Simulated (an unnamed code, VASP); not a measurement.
**Two plane-wave programs on SnO**

Contents of INCAR:

```
SYSTEM = SnO
PREC = Accurate ; ENCUT = 520
EDIFF = 1E-7 ; ISMEAR = 0
SIGMA = 0.05 ; LREAL = .False.
LASPH = .True. ; NELM = 100
ALGO = Normal ; ISIF = 2
LWAVE = .False. ; LCHARG = .False.
GGA = PE ; IVDW = 12
NBANDS = 28
```

Contents of KPOINTS:

```
regular mesh
0
Gamma
  8 6 8
  0 0 0
```

Contents of POSCAR:

```
SnO
1.0
    3.3482358029     -0.1339294321      0.0000000000
   -0.2289457578      5.7236439438      0.0000000000
    0.0000000000      0.0000000000      3.9070816200
Sn O
2 2
Direct
    0.0000000000      0.2344934793      0.5273389918
    0.5000000000      0.7655065207      0.0273389918
    0.0000000000      0.8833967007      0.7226620082
    0.5000000000      0.1166032993      0.2226620082
```

Input for the unnamed code:

```yaml
crystal:
  lattice:
    - [3.3482358029, -0.1339294321, 0.0]
    - [-0.2289457578, 5.7236439438, 0.0]
    - [0.0, 0.0, 3.90708162]
  atoms:
    - { symbol: Sn, position: [0.0, 0.2344934793, 0.5273389918] }
    - { symbol: Sn, position: [0.5, 0.7655065207, 0.0273389918] }
    - { symbol: O, position: [0.0, 0.8833967007, 0.7226620082] }
    - { symbol: O, position: [0.5, 0.1166032993, 0.2226620082] }
basis:
  ecutwfc: 520.0
kpoints:
  mp_grid: { grid: [8, 6, 8] }
hamiltonian:
  xc: pbe
  pseudopotentials: { kind: paw, paw: { folder: soft_1 } }
  dispersion: d3bj
scf:
  occupations: { method: gaussian, width: 0.05 }
output:
  forces: true
  stress: true
  eigenvalues: true
```

Change from the starting cell: engineering shear strain xy -0.0800, equal normal strain along x and y +0.0000.

Alike in both runs: task single point; functional PBE; dispersion D3(BJ); k mesh 8 × 6 × 8; occupations gaussian, width 0.05 eV; no spin polarisation.

```csv
,VASP,unnamed code
version,VASP 6.6.1,unnamed code
potentials or method,"VASP PAW PBE potentials, release 64 (Sn_d, O)","scalar-relativistic, plane waves, PAW"
plane-wave cutoff (eV),520,520
valence electrons in the cell,40,40
```

The unnamed code gave:

- gap on the k mesh at the Fermi level (eV): 1.30
- least direct gap on the mesh (eV): 1.83
- pressure (GPa): 0.3
- traceless stress, the component that is largest in VASP (GPa): 2.45
- rms of the force components (eV/Å): 0.160

Problem. What did VASP give for the same quantities?

Solution. gap on the k mesh at the Fermi level (eV): 1.29; least direct gap on the mesh (eV): 1.82; pressure (GPa): 0.5; traceless stress, the component that is largest in VASP (GPa): 2.46; rms of the force components (eV/Å): 0.174.

Atom by atom the forces differ by 0.038 eV/Å (rms over components).

Cost of the runs:

|  | unnamed code | VASP |
| --- | --- | --- |
| wall time | 69 s | not given |
| run on | 1 thread | 1 core |
| processor | Arm Neoverse N1 | Intel Xeon 8259CL |
| launch command | `dft run input.yaml --threads 1 --pin off --max-ram 2048MiB --backend cpu --events-out ev --progress --plain --runs-dir out` | `mpirun -np 1 vasp_std > vasp.out` |

Each run was timed once on a host shared with other jobs, which can slow it. A time includes anything else that the run computed. The unnamed code was a development build.
